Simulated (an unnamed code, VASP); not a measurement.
**Sn: VASP beside the unnamed code**

POSCAR

```
Sn
1.0
    0.0000000000      3.2333428000      3.2333428000
    3.2333428000      0.0000000000      3.2333428000
    3.2333428000      3.2333428000      0.0000000000
Sn
2
Direct
    0.0000000000      0.0000000000      0.0000000000
    0.2500000000      0.2500000000      0.2500000000
```

Contents of INCAR.step1:

```
SYSTEM = Sn
ALGO = Normal
EDIFF = 1E-4
ENCUT = 600
GGA = PE
ISMEAR = 0
LASPH = .TRUE.
LCHARG = .FALSE.
LREAL = .FALSE.
LWAVE = .TRUE.
NELM = 100
PREC = Accurate
SIGMA = 0.1
```

File INCAR.step2:

```
SYSTEM = Sn
ALGO = Normal
EDIFF = 1E-6
EDIFFG = -0.005
ENCUT = 600
IBRION = 2
ISIF = 3
ISMEAR = 0
ISTART = 1
LASPH = .TRUE.
LCHARG = .FALSE.
LMIXTAU = .TRUE.
LREAL = .FALSE.
LWAVE = .FALSE.
METAGGA = R2SCAN
NELM = 100
NSW = 100
PREC = Accurate
SIGMA = 0.1
```

File KPOINTS:

```
k-points
0
G
  12 12 12
  0 0 0
```

Input for the unnamed code:

```yaml
crystal:
  lattice:
    - [0.0, 3.2333428, 3.2333428]
    - [3.2333428, 0.0, 3.2333428]
    - [3.2333428, 3.2333428, 0.0]
  atoms:
    - { symbol: Sn, position: [0.0, 0.0, 0.0] }
    - { symbol: Sn, position: [0.25, 0.25, 0.25] }
basis:
  ecutwfc: 500
kpoints:
  mp_grid: { grid: [12, 12, 12] }
hamiltonian:
  xc: r2scan
scf:
  occupations: { method: gaussian, width: 0.1 }
output:
  forces: true
  stress: true
  eigenvalues: true
relax:
  adjacent_minimum: "off"
  f_tol: 0.005
  max_steps: 80
  cell: { stress_tol: 0.05 }
```

Alike in both runs: task relaxation of cell and atoms; functional r2SCAN; k mesh 12 × 12 × 12; occupations gaussian, width 0.1 eV; no spin polarisation.

|  | VASP | unnamed code |
| --- | --- | --- |
| version | VASP 6.6.1 | unnamed code |
| potentials or method | VASP PAW PBE potentials, release 64 (Sn_d) | scalar-relativistic, plane waves, PAW |
| plane-wave cutoff (eV) | 600 | 500 |
| valence electrons in the cell | 28 | 28 |

|  | VASP | unnamed code | unnamed code less VASP |
| --- | --- | --- | --- |
| gap on the k mesh at the Fermi level, each at its own relaxed structure (eV) | none | none | - |
| relaxed volume (Å³/atom) | 35.38 | 35.39 | +0.011 |
| relaxed length of the cell vector where the two differ most in proportion (Å) | 4.643 | 4.643 | +0.0005 |

VASP's potentials were made for PBE, not for r2SCAN. A gap of «none» marks a metal or a gap that the smearing closes.

Time and hardware:

|  | VASP | unnamed code |
| --- | --- | --- |
| wall time | not given | 33 s |
| run on | 1 core | 2 threads |
| processor | AMD EPYC 9R45 (Zen 5) | Arm Neoverse V1 |
| launch command | `mpirun -np 1 vasp_std > vasp.out` | `dft run input.yaml --threads 2 --pin off --max-ram 5120MiB --backend cpu --events-out ev --progress --plain --runs-dir out` |

Each time is that of a single run on a host shared with other jobs, which can slow it. The unnamed code's time covers its whole relaxation, of 5 steps. The unnamed code was a development build.
